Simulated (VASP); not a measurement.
# LuGaAs2: single point with r2SCAN

LuGaAs2:

```
CELL_PARAMETERS angstrom
1.95026 1.12598 6.42274
-1.95026 1.12598 6.42274
0.00000 -2.25196 6.42274
ATOMIC_POSITIONS crystal
Ga 0.97764 0.04750 0.97966
Lu 0.50504 0.48643 0.50454
As 0.31527 0.21361 0.24636
As 0.69376 0.77387 0.76198
```

| Property | Result |
| --- | --- |
| Program | VASP 6.6.1 |
| Task | single point |
| Functional | r2SCAN |
| Potentials or basis | VASP PAW PBE potentials, release 64 (Ga_d, Lu, As) |
| Cutoff | 520 eV |
| k mesh | 4 × 4 × 4 |
| Occupations | fermi-dirac, width 0.039 eV |
| Spin | no spin polarisation |
| Dipole correction | no |
| Further INCAR settings | ALGO = Normal; EDIFF = 1e-07; NBANDS = 32 |

```json
{
  "Pressure": "1.7 GPa",
  "Largest force": "0.819 eV/Å",
  "Band gap on the k mesh": "zero (band 24 reaches 5.00 eV, above the bottom of band 25 at 3.80 eV)"
}
```

Forces on the atoms (eV/Å):
```
Ga   0.194  0.229  0.064
Lu  -0.117  0.027  0.394
As  -0.669 -0.325 -0.344
As   0.592  0.069 -0.114
```

Stress tensor (GPa, compression positive):
```
 1.64 -1.73 -3.33
-1.73  2.09 -0.19
-3.33 -0.19  1.28
```

Levels at points of the mesh, in eV from the Fermi level:
```tsv
k point	band 22	band 23	band 24	band 25	band 26	band 27
(0.00, 0.00, 0.00)	-0.83	0.12	0.28	0.57	2.24	2.59
(0.50, 0.00, 0.00)	-2.99	-1.54	-0.57	0.94	1.47	3.07
(0.00, 0.50, 0.00)	-2.84	-2.08	-0.77	0.89	1.16	3.08
(0.00, 0.00, 0.50)	-2.80	-1.97	-0.78	0.99	1.15	3.09
(0.50, 0.50, 0.00)	-2.08	-1.82	-1.49	-0.92	0.62	3.23
(0.50, 0.00, 0.50)	-2.11	-1.85	-1.58	-0.76	0.50	3.19
(0.00, 0.50, 0.50)	-2.39	-1.90	-1.68	-0.68	0.67	3.70
(0.50, 0.50, 0.50)	-1.53	-0.17	0.01	1.94	2.04	2.24
```

It took 39 min on 1 thread of Intel(R) Xeon(R) Platinum 8259CL CPU @ 2.50GHz (Skylake/Cascade Lake), with other jobs on the host, peak memory 0.51 GiB.

Caveat: the k points lie up to 0.47 Å⁻¹ apart; the PAW data sets were made with another functional, which shifts forces and pressure a little; spin-orbit coupling is left out, which moves the levels of the heavy elements.
